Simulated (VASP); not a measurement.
Set up this calculation in VASP 6.6.1, as the native input.

```
Task                   : single point
Functional             : PBE
Potentials or basis    : VASP PAW PBE potentials, release 64 (Ra_sv, Si)
Cutoff                 : 500 eV
k mesh                 : 8 × 8 × 8
Occupations            : gaussian, width 0.05 eV
Spin                   : no spin polarisation
Dipole correction      : no
Further INCAR settings : ALGO = Normal; EDIFF = 1e-06; NBANDS = 14
```

The structure of RaSi lies in POSCAR:

```
RaSi
1.0
    4.1497993539      0.0000000000      0.0000000000
    0.0000000000      4.1497993539      0.0000000000
    0.0000000000      0.0000000000      4.1497993539
Ra Si
1 1
Direct
    0.0000000000      0.0000000000      0.0000000000
    0.5000000000      0.5000000000      0.5000000000
```

One way to write it, as run:

INCAR

```
PREC = Accurate ; ENCUT = 500
EDIFF = 1E-6 ; ISMEAR = 0
SIGMA = 0.05 ; LREAL = F
LASPH = T ; NELM = 120
ALGO = Normal ; ISIF = 2
LWAVE = F ; LCHARG = T
GGA = PE ; LELF = T
LVHAR = T ; NBANDS = 14
GGA_COMPAT = F
```

KPOINTS

```
regular mesh
0
Gamma
  8 8 8
```

Potentials or basis: VASP PAW PBE potentials, release 64 (Ra_sv, Si).

The run is started by

```bash
$ cat potpaw_PBE.64/Ra_sv/POTCAR potpaw_PBE.64/Si/POTCAR > POTCAR
$ mpirun -np 1 vasp_std > vasp.out
```

It gave:

```
Pressure               : -0.6 GPa
Band gap on the k mesh : zero (bands 7 and 8 overlap by 3.01 eV)
```

Caveat: spin-orbit coupling is left out, which moves the levels of the heavy elements.

Wall time 48 s on 1 thread of Intel Xeon 8259CL (shared host), peak memory 0.2 GiB.
